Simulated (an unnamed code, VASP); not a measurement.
KCl: VASP beside the unnamed code

POSCAR

```
KCl
1.0
    3.2388270267      3.2388270267      0.0000000000
   -3.2388270267      3.2388270267      0.0000000000
    0.0000000000      0.0000000000      6.4776540535
K Cl
2 2
Direct
    0.0000000000      0.0000000000      0.0000000000
    0.5000000000      0.5000000000      0.5000000000
    0.5000000000      0.5000000000      0.0000000000
    0.0000000000      0.0000000000      0.5000000000
```

The input INCAR.step1:

```
SYSTEM = KCl
PREC     = Accurate       ! precision mode
ENCUT    = 520            ! plane-wave cutoff, eV
ISMEAR   = 0              ! smearing method
SIGMA    = 0.02           ! smearing width, eV
LREAL    = .FALSE.        ! projectors in reciprocal space
LASPH    = .TRUE.         ! aspherical terms in the spheres
NELM     = 80             ! most SCF steps
NBANDS   = 24             ! bands
GGA      = PE             ! functional
ALGO     = Normal         ! electronic algorithm
EDIFF    = 1E-4           ! SCF threshold, eV
LWAVE    = .TRUE.         ! write WAVECAR
LCHARG   = .FALSE.        ! write CHGCAR
```

The input INCAR.step2:

```
SYSTEM = KCl
PREC     = Accurate       ! precision mode
ENCUT    = 520            ! plane-wave cutoff, eV
EDIFF    = 1E-6           ! SCF threshold, eV
ISMEAR   = 0              ! smearing method
SIGMA    = 0.02           ! smearing width, eV
LREAL    = .FALSE.        ! projectors in reciprocal space
LASPH    = .TRUE.         ! aspherical terms in the spheres
NELM     = 80             ! most SCF steps
ALGO     = Normal         ! electronic algorithm
ISIF     = 2              ! what is computed and relaxed
LWAVE    = .FALSE.        ! write WAVECAR
LCHARG   = .FALSE.        ! write CHGCAR
METAGGA  = R2SCAN         ! meta-GGA
LMIXTAU  = .TRUE.       
NBANDS   = 24             ! bands
ISTART   = 1
```

The input KPOINTS:

```
Automatic mesh
0
G
  6 6 4
  0 0 0
```

Input for the unnamed code:

```yaml
crystal:
  lattice:
    - [3.2388270267, 3.2388270267, 0.0]
    - [-3.2388270267, 3.2388270267, 0.0]
    - [0.0, 0.0, 6.4776540535]
  atoms:
    - { symbol: K, position: [0.0, 0.0, 0.0] }
    - { symbol: K, position: [0.5, 0.5, 0.5] }
    - { symbol: Cl, position: [0.5, 0.5, 0.0] }
    - { symbol: Cl, position: [0.0, 0.0, 0.5] }
basis:
  ecutwfc: 500
kpoints:
  mp_grid: { grid: [6, 6, 4] }
hamiltonian:
  xc: r2scan
scf:
  occupations: { method: gaussian, width: 0.02 }
output:
  forces: true
  stress: true
  eigenvalues: true
```

Change from the starting cell: equal strain along all axes, cell held, atoms relaxed: +3.0 %.

Alike in both runs: task single point; functional r2SCAN; k mesh 6 × 6 × 4; occupations gaussian, width 0.02 eV; no spin polarisation.

|  | VASP | unnamed code |
| --- | --- | --- |
| version | VASP 6.6.1 | unnamed code |
| potentials or method | VASP PAW PBE potentials, release 64 (K_sv, Cl) | scalar-relativistic, plane waves, PAW |
| plane-wave cutoff (eV) | 520 | 500 |
| valence electrons in the cell | 32 | 32 |

VASP gave:

```
gap on the k mesh at the Fermi level (eV) : 5.54
least direct gap on the mesh (eV)         : 5.54
pressure (GPa)                            : -1.4
```

Task: Estimate the unnamed code's values.

Result: gap on the k mesh at the Fermi level (eV): 5.53; least direct gap on the mesh (eV): 5.53; pressure (GPa): -1.3.

VASP's potentials were made for PBE, not for r2SCAN.

Cost of the runs:

- unnamed code: 58 s of wall time on 1 thread (processor not recorded), started by `dft run input.yaml --threads 1 --pin off --max-ram 1331MiB --backend cpu --events-out ev --progress --plain --runs-dir out`.

Each run was timed once on a shared host, so it is rough. A run may also have computed things that aren't shown. The unnamed code was a development build.
